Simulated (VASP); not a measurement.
## CeCr: single point with PBE

The system is CeCr.

```
Cr Ce
1.0
     3.42840    0.00000    0.00000
     0.00000    3.42840    0.00000
     0.00000    0.00000    3.42840
Cr Ce
1 1
Direct
  0.00000 0.00000 0.00000
  0.50000 0.50000 0.50000
```

```yaml
Program: VASP 6.6.1
Task: single point
Functional: PBE
Potentials_or_basis: VASP PAW PBE potentials, release 64 (Cr_pv, Ce)
Cutoff: 500 eV
k_mesh: 5 × 5 × 5, shifted
Occupations: fermi-dirac, width 0.1 eV
Spin: no spin polarisation
Dipole_correction: no
Further_INCAR_settings: ALGO = Normal; EDIFF = 1e-06; NBANDS = 19
```

```json
{"Pressure": "-3.3 GPa", "Band gap on the k mesh": "zero (band 12 reaches 9.43 eV, above the bottom of band 13 at 8.76 eV)"}
```

Levels at points of the mesh, in eV from the Fermi level:
| k point | band 8 | band 9 | band 10 | band 11 | band 12 | band 13 | band 14 | band 15 |
| --- | --- | --- | --- | --- | --- | --- | --- | --- |
| (0.50, 0.50, 0.50) | -1.58 | -1.58 | -1.58 | 0.19 | 0.19 | 0.19 | 0.29 | 0.82 |

Wall time 24 s on 1 thread of AMD EPYC 9R45 (Zen 5), on a shared host, peak memory 0.13 GiB.

Caveat: the k points lie up to 0.37 Å⁻¹ apart; spin-orbit coupling is left out, which moves the levels of the heavy elements; without U or exact exchange the f levels are misplaced, which can close gaps and shift moments and volumes. Spin polarisation is off, so any magnetic state and its effect on volume and gap are missing.
